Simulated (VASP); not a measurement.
A run of VASP 6.6.1 is set up as follows.

The input INCAR:

```
PREC = Accurate ; ENCUT = 520
EDIFF = 1E-8 ; ISMEAR = -1
SIGMA = 0.03 ; LREAL = False
LASPH = True ; NELM = 80
ALGO = Normal ; ISIF = 2
LWAVE = False ; LCHARG = False
GGA = PE ; LEFG = True
NBANDS = 21
```

File KPOINTS:

```
regular mesh
0
Gamma
  10 10 10
```

File POSCAR:

```
Ru
1.0
    0.0000000000      2.7269856412      2.7269856412
    2.7269856412      0.0000000000      2.7269856412
    2.7269856412      2.7269856412      0.0000000000
Ru
2
Direct
    0.0000000000      0.0000000000      0.0000000000
    0.2500000000      0.2500000000      0.2707441503
```

Potentials or basis: VASP PAW PBE potentials, release 64 (Ru_pv).

Command:

```console
$ cat potpaw_PBE.64/Ru_pv/POTCAR > POTCAR
$ mpirun -np 1 vasp_std > vasp.out
```

(1) Predict the largest force.

(2) Predict the pressure.

Results:

(1) 1.052 eV/Å.

(2) 0.7 GPa.

Caveat: the cell differs from its parent crystal (atom 2 (Ru) moved by [0.056569, 0.056569, 0.0] A); without QUAD_EFG the Cq values of the log hold for a quadrupole moment of 1 mb, not for the nuclei; forces of over 1 eV/Å act on the atoms, so gaps and moduli don't describe the material at rest.

Timing: the VASP run behind this (2 atoms in its input) took 10 min of wall time on one MPI rank of Intel Xeon 8259CL. The host was shared, so the time is rough.
